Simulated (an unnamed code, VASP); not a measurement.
# One calculation of Sr, two programs

```
Sr
1.0
     0.00000    2.74359    2.74359
     2.74359    0.00000    2.74359
     2.74359    2.74359    0.00000
Sr
1
Direct
  0.00000 0.00000 0.00000
```

Change from the starting cell: volume scaled by 0.85, LAPW.

Alike in both runs: task single point; functional LDA; k mesh 13 × 13 × 13; occupations fermi-dirac, width 0.05 eV; no spin polarisation.

|  | VASP | unnamed code |
| --- | --- | --- |
| version | VASP 6.6.1 | unnamed code |
| potentials or method | VASP PAW LDA potentials, release 64 (Sr_sv), cutoff 520 eV | all-electron LAPW, scalar-relativistic |

The unnamed code gave:

- pressure (GPa): 2.9

**Question.** Estimate VASP's values.

**Answer.** Pressure (GPa): 3.0.

LDA's correlation is that of Perdew and Zunger in VASP and of Perdew and Wang (1992) in the unnamed code. The unnamed code ran all-electron here, and VASP with PAW potentials.

Time and hardware:

|  | VASP | unnamed code |
| --- | --- | --- |
| wall time | not given | 6.4 s |
| run on | 1 core | 1 thread |
| processor | virtual AMD Turin | Arm Neoverse V2 |
| launch command | `mpirun -np 1 vasp_std > vasp.out` | `dft run input.yaml --threads 1 --pin off --max-ram 2048MiB --backend cpu --events-out ev --progress --plain --runs-dir out` |

Each run was timed once on a host shared with other jobs, which can slow it. A time includes anything else that the run computed. The unnamed code was a development build.
